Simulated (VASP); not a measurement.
# Zn2PtO3 (R-3m) in VASP: single point with PBE

Aim: the single point of Zn2PtO3 with PBE.

Everything below comes from runs of VASP 6.6.1. Logs are shortened: lines on timing, memory, paths and dates and some standing lists are left out, and cuts for length are marked.

## (1) The cell of the first run

Symmetry: R-3m, No. 166, trigonal system. The conventional cell has a = 5.113 Å, b = 5.113 Å, c = 11.302 Å, α = 90.00°, β = 90.00°, γ = 120.00°. Within 2.6 Å of Zn (site symmetry 3m) lie 3 O at 1.90 Å and 1 Pt at 2.56 Å. Pt (site symmetry -3m) has 6 O at 2.56 Å and 8 Zn at 2.56 to 3.19 Å within 3.4 Å. Within 2.6 Å of O (site symmetry 2/m) lie 2 Zn at 1.90 Å and 2 Pt at 2.56 Å and 4 O at 2.56 Å.

The cell was generated, and may not be a known phase.

## (2) Single point, PBE

The input, INCAR:

```
SYSTEM = Zn2PtO3
ALGO = Normal
EDIFF = 1E-6
ENCUT = 600
GGA = PE
GGA_COMPAT = .FALSE.
ISIF = 2
ISMEAR = 0
LASPH = .TRUE.
LCHARG = .FALSE.
LREAL = .FALSE.
LWAVE = .FALSE.
NBANDS = 35
NELM = 120
PREC = Accurate
SIGMA = 0.15
```

The input, KPOINTS:

```
k-points
0
G
  3 3 3
  0 0 0
```

The input, POSCAR:

```
Zn2PtO3
1.0
    2.5564832247      1.4759862780      3.7674753985
   -2.5564832247      1.4759862780      3.7674753985
    0.0000000000     -2.9519725559      3.7674753985
Zn Pt O
2 1 3
Direct
    0.2268882675      0.2268882675      0.2268882675
    0.7731117325      0.7731117325      0.7731117325
    0.0000000000      0.0000000000      0.0000000000
    0.5000000000      0.5000000000      0.0000000000
    0.0000000000      0.5000000000      0.5000000000
    0.5000000000      0.0000000000      0.5000000000
```

Potentials or basis: VASP PAW PBE potentials, release 64 (Zn, Pt, O).

The run is started by

```bash
> cat potpaw_PBE.64/Zn/POTCAR potpaw_PBE.64/Pt/POTCAR potpaw_PBE.64/O/POTCAR > POTCAR
> mpirun -np 1 vasp_std > vasp.out
```

OUTCAR:

```text
SYSTEM = Zn2PtO3
   EDIFF = 1E-6
   ENCUT = 600
   GGA = PE
   ISIF = 2
   ISMEAR = 0
   LASPH = .TRUE.
   LREAL = .FALSE.
   NELM = 120
   PREC = Accurate

 ion  position               nearest neighbor table
   1  0.227  0.227  0.227-   5 1.90   6 1.90   4 1.90   3 2.56   3 3.19   3 3.19   3 3.19
   2  0.773  0.773  0.773-   5 1.90   6 1.90   4 1.90   3 2.56   3 3.19   3 3.19   3 3.19
   3  0.000  0.000  0.000-   4 2.56   4 2.56   5 2.56   5 2.56   6 2.56   6 2.56   1 2.56   2 2.56
                             2 3.19   1 3.19   2 3.19   1 3.19   1 3.19   2 3.19
   4  0.500  0.500  0.000-   1 1.90   2 1.90   3 2.56   3 2.56
   5  0.000  0.500  0.500-   1 1.90   2 1.90   3 2.56   3 2.56
   6  0.500  0.000  0.500-   1 1.90   2 1.90   3 2.56   3 2.56

  LATTYP: Found a trigonal (rhomboedric) cell.
 ALAT       =     4.7862315917
 COS(alpha) =     0.4294043293

  Lattice vectors:

 A1 = (   2.5564832247,   1.4759862780,   3.7674753985)
 A2 = (  -2.5564832247,   1.4759862780,   3.7674753985)
 A3 = (   0.0000000000,  -2.9519725559,   3.7674753985)

Analysis of symmetry for initial positions (statically):
=====================================================================
 Subroutine PRICEL returns:
 Original cell was already a primitive cell.

 Routine SETGRP: Setting up the symmetry group for a
 trigonal (rhombohedral) supercell.

 Subroutine GETGRP returns: Found 12 space group operations
 (whereof 12 operations were pure point group operations)
 out of a pool of 12 trial point group operations.

The static configuration has the point symmetry D_3d.

Analysis of symmetry for dynamics (positions and initial velocities):
=====================================================================
 Subroutine PRICEL returns:
 Original cell was already a primitive cell.

 Routine SETGRP: Setting up the symmetry group for a
 trigonal (rhombohedral) supercell.

 Subroutine GETGRP returns: Found 12 space group operations
 (whereof 12 operations were pure point group operations)
 out of a pool of 12 trial point group operations.

The dynamic configuration has the point symmetry D_3d.

 Subroutine INISYM returns: Found 12 space group operations
 (whereof 12 operations are pure point group operations),
 and found     1 'primitive' translations

----------------------------------------------------------------------------------------

                                     Primitive cell

  volume of cell :      85.2957

  direct lattice vectors                    reciprocal lattice vectors
     2.556483225  1.475986278  3.767475398     0.195581178  0.112918846  0.088476579
    -2.556483225  1.475986278  3.767475398    -0.195581178  0.112918846  0.088476579
     0.000000000 -2.951972556  3.767475398     0.000000000 -0.225837691  0.088476579

  length of vectors
     4.786231592  4.786231592  4.786231592     0.242550547  0.242550547  0.242550547

  position of ions in fractional coordinates (direct lattice)
     0.226888268  0.226888268  0.226888268
     0.773111732  0.773111732  0.773111732
     0.000000000  0.000000000  0.000000000
     0.500000000  0.500000000  1.000000000
     0.000000000  0.500000000  0.500000000
     0.500000000  0.000000000  0.500000000

  ion indices of the primitive-cell ions
   primitive index   ion index
                 1           1
                 2           2
                 3           3
                 4           4
                 5           5
                 6           6

----------------------------------------------------------------------------------------

 KPOINTS: k-points

Automatic generation of k-mesh.
 Grid dimensions read from file:
 generate k-points for:    3    3    3

 Generating k-lattice:

  Cartesian coordinates                     Fractional coordinates (reciprocal lattice)
     0.065193726  0.037639615  0.029492193     0.333333333  0.000000000 -0.000000000
    -0.065193726  0.037639615  0.029492193     0.000000000  0.333333333 -0.000000000
     0.000000000 -0.075279230  0.029492193    -0.000000000 -0.000000000  0.333333333

  Length of vectors
     0.080850182  0.080850182  0.080850182

  Shift w.r.t. Gamma in fractional coordinates (k-lattice)
     0.000000000  0.000000000  0.000000000

 Subroutine IBZKPT returns following result:
 ===========================================

 Found      6 irreducible k-points:

 Following reciprocal coordinates:
            Coordinates               Weight
  0.000000  0.000000  0.000000      1.000000
  0.333333  0.000000 -0.000000      6.000000
  0.333333  0.333333 -0.000000      6.000000
 -0.333333  0.333333  0.000000      6.000000
  0.333333  0.333333  0.333333      2.000000
 -0.333333  0.333333  0.333333      6.000000
   k-points           NKPTS =      6   k-points in BZ     NKDIM =      6   number of bands    NBANDS=     35
   number of dos      NEDOS =    301   number of ions     NIONS =      6
   total plane-waves  NPLWV =  64000
   dimension x,y,z NGX =    40 NGY =   40 NGZ =   40
   dimension x,y,z NGXF=    80 NGYF=   80 NGZF=   80
   ions per type =               2   1   3
   NGX,Y,Z   is equivalent  to a cutoff of  13.89, 13.89, 13.89 a.u.
   NGXF,Y,Z  is equivalent  to a cutoff of  27.79, 27.79, 27.79 a.u.
 SYSTEM =  Zn2PtO3
   PREC   = accura    normal or accurate (medium, high low for compatibility)
   ISTART =      0    job   : 0-new  1-cont  2-samecut
   ICHARG =      2    charge: 1-file 2-atom 10-const
   ISPIN  =      1    spin polarized calculation?
   LNONCOLLINEAR =      F non collinear calculations
   LSORBIT =      F    spin-orbit coupling
   LASPH  =      T    aspherical Exc in radial PAW
   ENCUT  =  600.0 eV  44.10 Ry    6.64 a.u.   9.56  9.56  9.56*2*pi/ulx,y,z
   NELM   =    120;   NELMIN=  2; NELMDL= -5     # of ELM steps
   EDIFF  = 0.1E-05   stopping-criterion for ELM
   LREAL  =      F    real-space projection
   EDIFFG = 0.1E-04   stopping-criterion for IOM
   NSW    =      0    number of steps for IOM
   IBRION =     -1    ionic relax: 0-MD 1-quasi-New 2-CG
   NFREE  =      0    steps in history (QN), initial steepest desc. (CG)
   ISIF   =      2    stress and relaxation
   ISYM   =      2    0-nonsym 1-usesym 2-fastsym
   POTIM  = 0.5000    time-step for ionic-motion
   TEBEG  =    0.0;   TEEND  =   0.0 temperature during run
   PSTRESS=    0.0 pullay stress
   NELECT =      52.0000    total number of electrons
   NUPDOWN=      -1.0000    fix difference up-down
   EMIN   =  10.00;   EMAX   =-10.00  energy-range for DOS
   EFERMI =   0.00;   METHOD = LEGACY
   ISMEAR =     0;   SIGMA  =   0.15  broadening in eV -4-tet -1-fermi 0-gaus
   EFERMI_NEDOS =   21; number of points for ismear=-14 and -15
   IALGO  =     38    algorithm
   IMIX   =      4    mixing-type and parameters
     AMIX     =   0.40;   BMIX     =  1.00
     AMIX_MAG =   1.60;   BMIX_MAG =  1.00
  volume/ion in A,a.u.               =      14.22        95.93
  Fermi-wavevector in a.u.,A,eV,Ry     =   1.388141  2.623206 26.217554  1.926936
  Thomas-Fermi vector in A             =   2.512295
   LORBIT       =      0    0 simple, 1 ext, 2 COOP (PROOUT), +10 PAW based schemes
   GGA     = PE    functional components
   LHFCALC =     F    Hartree Fock is set to
   AEXX    =    0.0000 exact exchange contribution
   IVDW    =     0    specifies the selected vdW correction
   LEPSILON=     F    determine dielectric tensor
   LRPA    =     F    only Hartree local field effects (RPA)
 non-spin polarized calculation
 Gauss-broadening in eV      SIGMA  =   0.15
  energy-cutoff  :      600.00
  volume of cell :       85.30
 maximum number of plane-waves:      2860
 NGX is ok and might be reduce to    40

 number of electron      52.0000001 magnetization

 Free energy of the ion-electron system (eV)
  ---------------------------------------------------
  ext. energy  EPLUGINS =         0.00000000
  ---------------------------------------------------
  free energy    TOTEN  =       -22.56270957 eV

  energy without entropy =      -22.48012235  energy(sigma->0) =      -22.52141596

 E-fermi :   2.0760     XC(G=0): -10.4579

 val. band max:        2.0384727291   @ k =  -0.3333   0.3333   0.0000
 cond. band min:       2.0760957189   @ k =  -0.3333   0.3333   0.0000
 fundamental gap:      0.0376229898
 Fermi energy:         2.0760060723

 k-point     1 :       0.0000    0.0000    0.0000
  band No.  band energies     occupation
      1     -16.3334      2.00000
      2     -14.9308      2.00000
      3     -14.9308      2.00000
      4      -4.8926      2.00000
      5      -4.8926      2.00000
      6      -4.6573      2.00000
[... 27 lines left out ...]
     34      11.4913      0.00000
     35      11.7382      0.00000

 k-point     2 :       0.3333    0.0000   -0.0000
  band No.  band energies     occupation
      1     -16.0296      2.00000
      2     -15.2603      2.00000
      3     -14.9174      2.00000
      4      -4.9946      2.00000
      5      -4.8625      2.00000
      6      -4.8340      2.00000
[... 27 lines left out ...]
     34      11.9795      0.00000
     35      12.5689      0.00000

 k-point     3 :       0.3333    0.3333   -0.0000
  band No.  band energies     occupation
      1     -16.0121      2.00000
      2     -15.2509      2.00000
      3     -14.9300      2.00000
      4      -4.9789      2.00000
      5      -4.8698      2.00000
      6      -4.8417      2.00000
[... 27 lines left out ...]
     34      11.5347      0.00000
     35      13.4869      0.00000

 k-point     4 :      -0.3333    0.3333    0.0000
  band No.  band energies     occupation
      1     -15.6354      2.00000
      2     -15.6160      2.00000
      3     -14.9556      2.00000
      4      -4.9119      2.00000
      5      -4.9067      2.00000
      6      -4.7844      2.00000
[... 27 lines left out ...]
     34      12.2368      0.00000
     35      12.4054      0.00000

 k-point     5 :       0.3333    0.3333    0.3333
  band No.  band energies     occupation
      1     -16.2681      2.00000
      2     -14.9451      2.00000
      3     -14.9451      2.00000
      4      -5.0202      2.00000
      5      -4.8782      2.00000
      6      -4.8782      2.00000
[... 27 lines left out ...]
     34      11.6444      0.00000
     35      12.8982      0.00000

 k-point     6 :      -0.3333    0.3333    0.3333
  band No.  band energies     occupation
      1     -15.9768      2.00000
      2     -15.2735      2.00000
      3     -14.9309      2.00000
      4      -4.9251      2.00000
      5      -4.8481      2.00000
      6      -4.7949      2.00000
[... 27 lines left out ...]
     34      13.0264      0.00000
     35      13.7858      0.00000

------------------------ aborting loop because EDIFF is reached ----------------------------------------

  FORCE on cell =-STRESS in cart. coord.  units (eV):
  Direction    XX          YY          ZZ          XY          YZ          ZX
  --------------------------------------------------------------------------------------
  -------------------------------------------------------------------------------------
  Total        0.4532312      0.4532312      0.2865896      0.0000000      0.0000000      0.0000000
  in kB        8.5134087      8.5134087      5.3832449      0.0000000      0.0000000      0.0000000
  external PRESSURE =       7.4700207 kB  Pullay stress =       0.0000000 kB

 VOLUME and BASIS-vectors are now :
 -----------------------------------------------------------------------------
  energy-cutoff  :      600.00
  volume of cell :       85.30
      direct lattice vectors                 reciprocal lattice vectors
     2.556483225  1.475986278  3.767475398     0.195581178  0.112918846  0.088476579
    -2.556483225  1.475986278  3.767475398    -0.195581178  0.112918846  0.088476579
     0.000000000 -2.951972556  3.767475398     0.000000000 -0.225837691  0.088476579

 POSITION                                       TOTAL-FORCE (eV/Angst)
 -----------------------------------------------------------------------------------
      0.00000      0.00000      2.56439         0.000000     -0.000000     -0.188267
      0.00000      0.00000      8.73804         0.000000      0.000000      0.188267
      0.00000      0.00000      0.00000         0.000000      0.000000      0.000000
      0.00000      1.47599      3.76748        -0.000000     -0.000000     -0.000000
     -1.27824     -0.73799      3.76748         0.000000      0.000000      0.000000
      1.27824     -0.73799      3.76748        -0.000000     -0.000000      0.000000
 -----------------------------------------------------------------------------------
    total drift:                                0.000000     -0.000000      0.000000

  FREE ENERGIE OF THE ION-ELECTRON SYSTEM (eV)
  ---------------------------------------------------
  free  energy   TOTEN  =       -22.5627095701 eV

  energy  without entropy=      -22.4801223527  energy(sigma->0) =      -22.52141596
```

It took 73 s on 1 thread of Intel Xeon 8481C, shared host; peak memory 0.24 GiB.

What came out:

```yaml
Free_energy: -22.5627 eV
Pressure: 0.7 GPa
Largest_force: 0.188 eV/Å
Band_gap_on_the_k_mesh: 0.04 eV
```

Forces on the atoms (eV/Å):
```
Zn   0.000  0.000 -0.188
Zn   0.000  0.000  0.188
Pt   0.000  0.000  0.000
O    0.000  0.000  0.000
O    0.000  0.000  0.000
O    0.000  0.000  0.000
```

Stress tensor (GPa, compression positive):
```
0.85 0.00 0.00
0.00 0.85 0.00
0.00 0.00 0.54
```

Levels at points of the mesh, in eV from the valence-band top:
```csv
k point,band 23,band 24,band 25,band 26,band 27,band 28,band 29,band 30
"(0.00, 0.00, 0.00)",-1.75,-1.75,-1.06,-0.87,0.09,0.09,3.25,5.67
```

Caveat: the k points lie up to 0.51 Å⁻¹ apart; the smearing spreads over this small gap; spin-orbit coupling is left out, which moves the levels of the heavy elements. A k mesh can miss the band edges.
